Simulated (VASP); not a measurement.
# CaB15N16 (a cell with a defect) in VASP: further runs, part 2 of 2

VASP 6.6.1.

## 4. Single point, PBE, collinear spin

Input file INCAR:

```
SYSTEM = CaB15N16
ALGO     = Normal         ! electronic algorithm
EDIFF    = 1E-6           ! SCF threshold, eV
ENCUT    = 520            ! plane-wave cutoff, eV
GGA      = PE             ! functional
ISIF     = 2              ! what is computed and relaxed
ISMEAR   = 0              ! smearing method
ISPIN    = 2              ! spin polarisation
LASPH    = .True.         ! aspherical terms in the spheres
LCHARG   = .False.        ! write CHGCAR
LORBIT   = 11             ! projections on sites
LREAL    = Auto         
LWAVE    = .False.        ! write WAVECAR
MAGMOM   = 0 0 0 0 0 0 0 0 0 0 0 0 0 0 0 0.06 0.1 0.02 0.02 0.02 0.02 0.1 0.1 0.02 0.02 0.1 0.02 0.02 0.02 0.02 0.02 0.02 ! initial moments
NBANDS   = 94             ! bands
NELM     = 150            ! most SCF steps
NUPDOWN  = 1.0            ! fixed moment
PREC     = Accurate       ! precision mode
SIGMA    = 0.01           ! smearing width, eV
```

Input file KPOINTS:

```
Automatic mesh
0
Gamma
  1 1 1
  0.25 0.25 0.25
```

Input file POSCAR:

```
CaB15N16
1.0
   -3.6241103800      3.6241103800     -3.6241103800
    3.6241103800      3.6241103800      3.6241103800
    3.6241103800     -3.6241103800     -3.6241103800
B Ca N
15 1 16
Direct
   -0.0123370361     -0.0123370361     -0.0107583723
    0.0015786638      0.2500000000      0.7623370361
    0.0015786638      0.5123370361      0.5000000000
   -0.0123370361      0.7392416277      0.2376629639
    0.2500000000      0.0015786638      0.7623370361
    0.2500000000      0.5123370361      0.2515786638
    0.2500000000      0.7500000000      0.0000000000
    0.5123370361      0.0015786638      0.5000000000
    0.5123370361      0.2500000000      0.2515786638
    0.4984213362      0.4984213362      0.0107583723
    0.4984213362      0.7607583723      0.7484213362
    0.7392416277     -0.0123370361      0.2376629639
    0.7500000000      0.2500000000      0.0000000000
    0.7607583723      0.4984213362      0.7484213362
    0.7500000000      0.7500000000      0.5000000000
    0.2500000000      0.2500000000      0.5000000000
   -0.0640479928     -0.0640479928      0.1859520072
   -0.0046732555      0.2500000000      0.0069971542
    0.0116704098      0.5046732555      0.7546732555
   -0.0046732555      0.7569971542      0.5000000000
    0.2500000000     -0.0046732555      0.0069971542
    0.2500000000      0.2500000000      0.8140479928
    0.2500000000      0.5640479928      0.5000000000
    0.2500000000      0.7569971542      0.2453267445
    0.5046732555      0.0116704098      0.7546732555
    0.5640479928      0.2500000000      0.5000000000
    0.5046732555      0.5046732555      0.2616704098
    0.4883295902      0.7430028458     -0.0069971542
    0.7569971542     -0.0046732555      0.5000000000
    0.7569971542      0.2500000000      0.2453267445
    0.7430028458      0.4883295902     -0.0069971542
    0.7430028458      0.7430028458      0.7383295902
```

Potentials or basis: VASP PAW PBE potentials, release 64 (B, Ca_sv, N).

On the command line:

```console
$ cat potpaw_PBE.64/B/POTCAR potpaw_PBE.64/Ca_sv/POTCAR potpaw_PBE.64/N/POTCAR > POTCAR
$ mpirun -np 1 vasp_std > vasp.out
```

OUTCAR:

```text
SYSTEM = CaB15N16
   EDIFF = 1E-6
   ENCUT = 520
   GGA = PE
   ISIF = 2
   ISMEAR = 0
   ISPIN = 2
   LASPH = .True.
   LORBIT = 11
   LREAL = Auto
   NELM = 150
   NUPDOWN = 1.0
   PREC = Accurate

 ion  position               nearest neighbor table
   1  0.988  0.988  0.989-  17 1.48  32 1.55  21 1.60  18 1.60  16 2.62
   2  0.002  0.250  0.762-  22 1.48  18 1.55  19 1.60  29 1.60  16 2.62
   3  0.002  0.512  0.500-  23 1.48  20 1.55  19 1.60  30 1.60  16 2.62
   4  0.988  0.739  0.238-  17 1.48  31 1.55  24 1.60  20 1.60  16 2.62
   5  0.250  0.002  0.762-  22 1.48  21 1.55  25 1.60  20 1.60  16 2.62
   6  0.250  0.512  0.252-  23 1.48  24 1.55  27 1.60  18 1.60  16 2.62
   7  0.250  0.750  0.000-  28 1.53  19 1.53  24 1.53  21 1.53
   8  0.512  0.002  0.500-  26 1.48  29 1.55  25 1.60  24 1.60  16 2.62
   9  0.512  0.250  0.252-  26 1.48  30 1.55  27 1.60  21 1.60  16 2.62
  10  0.498  0.498  0.011-  22 1.48  27 1.55  28 1.60  31 1.60  16 2.62
  11  0.498  0.761  0.748-  23 1.48  25 1.55  28 1.60  32 1.60  16 2.62
  12  0.739  0.988  0.238-  17 1.48  28 1.55  29 1.60  30 1.60  16 2.62
  13  0.750  0.250  0.000-  31 1.53  25 1.53  30 1.53  18 1.53
  14  0.761  0.498  0.748-  26 1.48  19 1.55  31 1.60  32 1.60  16 2.62
  15  0.750  0.750  0.500-  32 1.53  27 1.53  29 1.53  20 1.53
  16  0.250  0.250  0.500-  17 1.97  22 1.97  23 1.97  26 1.97   3 2.62   5 2.62   6 2.62   8 2.62
                             9 2.62  14 2.62  11 2.62  10 2.62   2 2.62   1 2.62   4 2.62  12 2.62
  17  0.936  0.936  0.186-   1 1.48   4 1.48  12 1.48  16 1.97
  18  0.995  0.250  0.007-  13 1.53   2 1.55   6 1.60   1 1.60
  19  0.012  0.505  0.755-   7 1.53  14 1.55   2 1.60   3 1.60
  20  0.995  0.757  0.500-  15 1.53   3 1.55   5 1.60   4 1.60
  21  0.250  0.995  0.007-   7 1.53   5 1.55   9 1.60   1 1.60
  22  0.250  0.250  0.814-   2 1.48   5 1.48  10 1.48  16 1.97
[... 8 lines left out ...]
  31  0.743  0.488  0.993-  13 1.53   4 1.55  10 1.60  14 1.60
  32  0.743  0.743  0.738-  15 1.53   1 1.55  14 1.60  11 1.60

  LATTYP: Found a body centered cubic cell.
 ALAT       =     7.2482207600

  Lattice vectors:

 A1 = (  -3.6241103800,   3.6241103800,  -3.6241103800)
[... 321 lines left out ...]
 Fermi energy:         8.1112789958

 spin component 2

 k-point     1 :       0.2500    0.2500    0.2500
  band No.  band energies     occupation
      1     -29.3584      1.00000
      2     -12.1302      1.00000
      3     -12.1302      1.00000
      4     -12.1302      1.00000
      5     -10.7039      1.00000
      6     -10.7039      1.00000
[... 71 lines left out ...]
     78      15.2111      0.00000
     79      15.2111      0.00000
 [bands above 79 left out]

------------------------ aborting loop because EDIFF is reached ----------------------------------------

  FORCE on cell =-STRESS in cart. coord.  units (eV):
  Direction    XX          YY          ZZ          XY          YZ          ZX
  --------------------------------------------------------------------------------------
  -------------------------------------------------------------------------------------
  Total       38.2647882     38.2647882     38.2647882     -0.0000000      0.0000000      0.0000000
  in kB      321.9924251    321.9924251    321.9924251     -0.0000000      0.0000000      0.0000000
  external PRESSURE =     321.9924251 kB  Pullay stress =       0.0000000 kB

 VOLUME and BASIS-vectors are now :
 -----------------------------------------------------------------------------
  energy-cutoff  :      520.00
  volume of cell :      190.40
      direct lattice vectors                 reciprocal lattice vectors
    -3.624110380  3.624110380 -3.624110380     0.000000000  0.137964893 -0.137964893
     3.624110380  3.624110380  3.624110380     0.137964893  0.137964893  0.000000000
     3.624110380 -3.624110380 -3.624110380     0.137964893  0.000000000 -0.137964893

 POSITION                                       TOTAL-FORCE (eV/Angst)
 -----------------------------------------------------------------------------------
      3.58512      3.57368     -3.58512        -0.004830      0.026307      0.004830
      3.66310     -1.85104     -1.86249         0.004830     -0.004830      0.026307
      3.66310      0.05043      0.03899         0.004830     -0.026307      0.004830
     -0.03899      5.39718     -1.76162        -0.004830     -0.004830     -0.026307
      1.86249     -1.85104     -3.66310        -0.026307     -0.004830     -0.004830
      1.86249      1.85104      0.03899        -0.026307      0.004830      0.004830
[... 24 lines left out ...]
      2.67579      0.86373     -4.52172         0.003699      0.003699      0.013086
      2.67579      2.70966     -2.67579         0.003699     -0.013086     -0.003699
 -----------------------------------------------------------------------------------
    total drift:                               -0.000004     -0.000005      0.000004

  FREE ENERGIE OF THE ION-ELECTRON SYSTEM (eV)
  ---------------------------------------------------
  free  energy   TOTEN  =      -262.3839682179 eV

  energy  without entropy=     -262.3762551019  energy(sigma->0) =     -262.38011166

 total charge

# of ion       s       p       d       tot
------------------------------------------
    1        0.680   1.396   0.000   2.075
    2        0.680   1.396   0.000   2.075
    3        0.680   1.396   0.000   2.075
    4        0.680   1.396   0.000   2.075
    5        0.680   1.396   0.000   2.075
    6        0.680   1.396   0.000   2.075
[... 24 lines left out ...]
   31        1.216   2.761   0.000   3.977
   32        1.216   2.761   0.000   3.977
--------------------------------------------------
tot         31.955  71.689   0.835 104.479

 magnetization (x)

# of ion       s       p       d       tot
------------------------------------------
    1       -0.001  -0.002   0.000  -0.003
    2       -0.001  -0.002   0.000  -0.003
    3       -0.001  -0.002   0.000  -0.003
    4       -0.001  -0.002   0.000  -0.003
    5       -0.001  -0.002   0.000  -0.003
    6       -0.001  -0.002   0.000  -0.003
[... 24 lines left out ...]
   31        0.001   0.020   0.000   0.022
   32        0.001   0.020   0.000   0.022
--------------------------------------------------
tot          0.025   0.717   0.081   0.822
```

OSZICAR:

```text
N       E                     dE             d eps       ncg     rms          rms(c)
DAV:   1     0.747886123069E+03    0.74789E+03   -0.71058E+04   376   0.143E+03
DAV:   2    -0.218929926606E+03   -0.96682E+03   -0.92374E+03   452   0.359E+02
DAV:   3    -0.278860963000E+03   -0.59931E+02   -0.59415E+02   480   0.910E+01
DAV:   4    -0.280660889691E+03   -0.17999E+01   -0.17948E+01   576   0.123E+01
DAV:   5    -0.280685484849E+03   -0.24595E-01   -0.24588E-01   472   0.120E+00    0.283E+01
DAV:   6    -0.263741731256E+03    0.16944E+02   -0.46330E+01   440   0.221E+01    0.131E+01
DAV:   7    -0.262649322153E+03    0.10924E+01   -0.61525E+00   456   0.874E+00    0.832E+00
DAV:   8    -0.262390093690E+03    0.25923E+00   -0.88518E-01   440   0.371E+00    0.234E+00
DAV:   9    -0.262381393125E+03    0.87006E-02   -0.13775E-01   440   0.165E+00    0.536E-01
DAV:  10    -0.262382781233E+03   -0.13881E-02   -0.36069E-02   464   0.674E-01    0.311E-01
DAV:  11    -0.262383583884E+03   -0.80265E-03   -0.24421E-03   448   0.235E-01    0.170E-01
DAV:  12    -0.262383884106E+03   -0.30022E-03   -0.88148E-04   448   0.119E-01    0.561E-02
DAV:  13    -0.262383950614E+03   -0.66508E-04   -0.10713E-04   448   0.455E-02    0.246E-02
DAV:  14    -0.262383964564E+03   -0.13950E-04   -0.16139E-05   464   0.171E-02    0.130E-02
DAV:  15    -0.262383967274E+03   -0.27100E-05   -0.21811E-06   360   0.625E-03    0.614E-03
DAV:  16    -0.262383968218E+03   -0.94422E-06   -0.93893E-07   232   0.381E-03
   1 F= -.26238397E+03 E0= -.26238011E+03  d E =-.771312E-02  mag=     1.0000
```

Run time: 1.7 min. Hardware: 1 thread of Intel Xeon Platinum 8488C (Sapphire Rapids), shared host; peak memory 0.41 GiB.

Results:

```
Free energy                                           : -262.3840 eV
Pressure                                              : 32.2 GPa
Largest force                                         : 0.085 eV/Å
Net moment                                            : 1.00 μB per cell
Site moments                                          : B -0.00, +0.01 (each value once); Ca +0.10; N +0.12, +0.02 (each value once) μB
Valence electrons inside the program's atomic spheres : B 2.08, 2.18 (each value once); Ca 8.94; N 4.10, 3.98 (each value once)
```

Forces in eV/Å, atoms in the order of the input:
```
B   -0.005  0.026  0.005
B    0.005 -0.005  0.026
B    0.005 -0.026  0.005
B   -0.005 -0.005 -0.026
B   -0.026 -0.005 -0.005
B   -0.026  0.005  0.005
B    0.000  0.000  0.000
B   -0.005 -0.026 -0.005
B   -0.005  0.005  0.026
B    0.005  0.026 -0.005
B    0.005  0.005 -0.026
B    0.026 -0.005  0.005
B    0.000  0.000  0.000
B    0.026  0.005 -0.005
B    0.000  0.000  0.000
Ca   0.000  0.000  0.000
N   -0.049 -0.049  0.049
N   -0.004  0.004 -0.013
N   -0.013 -0.004  0.004
N   -0.004  0.013 -0.004
N    0.013  0.004  0.004
N    0.049 -0.049 -0.049
N    0.049  0.049  0.049
N    0.013 -0.004 -0.004
N   -0.004 -0.004  0.013
N   -0.049  0.049 -0.049
N   -0.004 -0.013  0.004
N   -0.013  0.004 -0.004
N    0.004  0.013  0.004
N    0.004 -0.004 -0.013
N    0.004  0.004  0.013
N    0.004 -0.013 -0.004
```

Caveat: the k points lie up to 1.23 Å⁻¹ apart, too coarse for converged energies, forces and pressures; the total moment is fixed, so each spin has its own Fermi level and the state may be an excited one.
